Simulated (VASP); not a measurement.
Write the native input for VASP 6.6.1 that does the following.

```
Task                   : single point
Functional             : PBE
Dispersion             : D3(BJ)
Potentials or basis    : VASP PAW PBE potentials, release 64 (Sb, Se)
Cutoff                 : 500 eV
k mesh                 : 10 × 10 × 10
Occupations            : gaussian, width 0.02 eV
Spin                   : no spin polarisation
Dipole correction      : no
Further INCAR settings : ALGO = Normal; EDIFF = 1e-06; NBANDS = 22
```

The structure of Sb2Se3 lies in POSCAR:

```
Sb2Se3
1.0
    1.9653888342     -1.1347177725      8.9910532616
    0.0000000000      2.2694355450      8.9910532616
   -1.9653888342     -1.1347177725      8.9910532616
Sb Se
2 3
Direct
    0.4012748313      0.4012748313      0.4012748313
    0.5987251687      0.5987251687      0.5987251687
    0.0000000000      0.0000000000      0.0000000000
    0.2071084888      0.2071084888      0.2071084888
    0.7928915112      0.7928915112      0.7928915112
```

One way to write it, as run:

INCAR

```
SYSTEM = Sb2Se3
PREC     = Accurate       ! precision mode
ENCUT    = 500            ! plane-wave cutoff, eV
EDIFF    = 1E-6           ! SCF threshold, eV
ISMEAR   = 0              ! smearing method
SIGMA    = 0.02           ! smearing width, eV
LREAL    = .False.        ! projectors in reciprocal space
LASPH    = .True.         ! aspherical terms in the spheres
NELM     = 120            ! most SCF steps
ALGO     = Normal         ! electronic algorithm
ISIF     = 2              ! what is computed and relaxed
LWAVE    = .False.        ! write WAVECAR
LCHARG   = .True.         ! write CHGCAR
GGA      = PE             ! functional
IVDW     = 12             ! dispersion correction
LELF     = .True.         ! ELF
LVHAR    = .True.       
NBANDS   = 22             ! bands
GGA_COMPAT= .False.
```

KPOINTS

```
regular mesh
0
Gamma
  10 10 10
  0 0 0
```

Potentials or basis: VASP PAW PBE potentials, release 64 (Sb, Se).

The run is started by

```sh
$ cat potpaw_PBE.64/Sb/POTCAR potpaw_PBE.64/Se/POTCAR > POTCAR
$ mpirun -np 1 vasp_std > vasp.out
```

Results of the run:

The pressure is 5.0 GPa, the largest force is 0.032 eV/Å and the band gap on the k mesh is 0.31 eV (least direct gap 0.36 eV). The dispersion energy per atom is -0.450 eV.

Caveat: the cell stands under pressure; semilocal functionals underestimate gaps, and a narrow one can read as zero; spin-orbit coupling is left out, which moves the levels of the heavy elements.

Run time: 45 min on 1 thread of Oxide Virtual Turin-like Processor (shared host), peak memory 0.75 GiB.
